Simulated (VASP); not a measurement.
Wanted: the native input for a VASP 6.6.1 run.

* Task: single point
* Functional: PBE
* Potentials or basis: VASP PAW PBE potentials, release 64 (Cr_pv)
* Cutoff: 500 eV
* k mesh: 4 × 4 × 4
* Occupations: fermi-dirac, width 0.1 eV
* Spin: no spin polarisation
* Dipole correction: no
* Further INCAR settings: ALGO = Normal; EDIFF = 1e-06; NBANDS = 12

The structure of Cr lies in POSCAR:

```
Cr
1.0
    1.4242148680      1.4242148680      1.4242148680
   -1.4242148680      1.4242148680      1.4242148680
   -1.4242148680     -1.4242148680      1.4242148680
Cr
1
Direct
    0.0000000000      0.0000000000      0.0000000000
```

The input as run:

INCAR

```
  PREC = Accurate
  ENCUT = 500
  EDIFF = 1E-6
  ISMEAR = -1
  SIGMA = 0.1
  LREAL = False
  LASPH = True
  NELM = 120
  ALGO = Normal
  ISIF = 2
  LWAVE = False
  LCHARG = False
  GGA = PE
  NBANDS = 12
  GGA_COMPAT = False
```

KPOINTS

```
regular mesh
0
Gamma
  4 4 4
```

Potentials or basis: VASP PAW PBE potentials, release 64 (Cr_pv).

The run is started by

```bash
$ cat potpaw_PBE.64/Cr_pv/POTCAR > POTCAR
$ mpirun -np 1 vasp_std > vasp.out
```

It gave:

| Quantity | Value |
| --- | --- |
| Pressure | -1.6 GPa |
| Band gap on the k mesh | zero (band 6 reaches 13.55 eV, above the bottom of band 7 at 10.17 eV) |

Caveat: the k points lie up to 0.78 Å⁻¹ apart; the run has no spin polarisation.

Wall time 1.4 s on 1 thread of Intel(R) Xeon(R) 6975P-C (Granite Rapids) (shared host), peak memory 0.11 GiB.
